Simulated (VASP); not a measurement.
Write the native input for VASP 6.6.1 that does the following.

* Task: single point
* Functional: LDA
* Potentials or basis: VASP PAW LDA potentials, release 64 (Al, Co)
* Cutoff: 600 eV
* k mesh: 10 × 10 × 10
* Occupations: fermi-dirac, width 0.0272 eV
* Spin: no spin polarisation
* Dipole correction: no
* Further INCAR settings: ALGO = Normal; EDIFF = 1e-06; NBANDS = 13

The structure of AlCo lies in POSCAR:

```
AlCo
1.0
    2.8194032100      0.0000000000      0.0000000000
    0.0000000000      2.8194032100      0.0000000000
    0.0000000000      0.0000000000      2.8194032100
Al Co
1 1
Direct
    0.0000000000      0.0000000000      0.0000000000
    0.5000000000      0.5000000000      0.5000000000
```

These files were run (other wordings do the same):

INCAR

```
SYSTEM = AlCo
ALGO = Normal ; EDIFF = 1E-6
ENCUT = 600 ; GGA_COMPAT = .False.
ISIF = 2 ; ISMEAR = -1
LASPH = .True. ; LCHARG = .True.
LELF = .True. ; LREAL = .False.
LVHAR = .True. ; LWAVE = .False.
NBANDS = 13 ; NELM = 120
PREC = Accurate ; SIGMA = 0.0272
```

KPOINTS

```
k-points
0
Gamma
  10 10 10
  0 0 0
```

Potentials or basis: VASP PAW LDA potentials, release 64 (Al, Co).

The run is started by

```bash
$ cat potpaw_LDA.64/Al/POTCAR potpaw_LDA.64/Co/POTCAR > POTCAR
$ mpirun -np 1 vasp_std > vasp.out
```

It gave:

| Quantity | Value |
| --- | --- |
| Pressure | -5.2 GPa |
| Band gap on the k mesh | zero (bands 6 and 7 overlap by 2.73 eV) |

Caveat: the cell stands under tension; the run has no spin polarisation.

It took 14 s on 1 thread of Intel(R) Xeon(R) Platinum 8259CL CPU @ 2.50GHz (Skylake/Cascade Lake), on a shared host, peak memory 0.14 GiB.
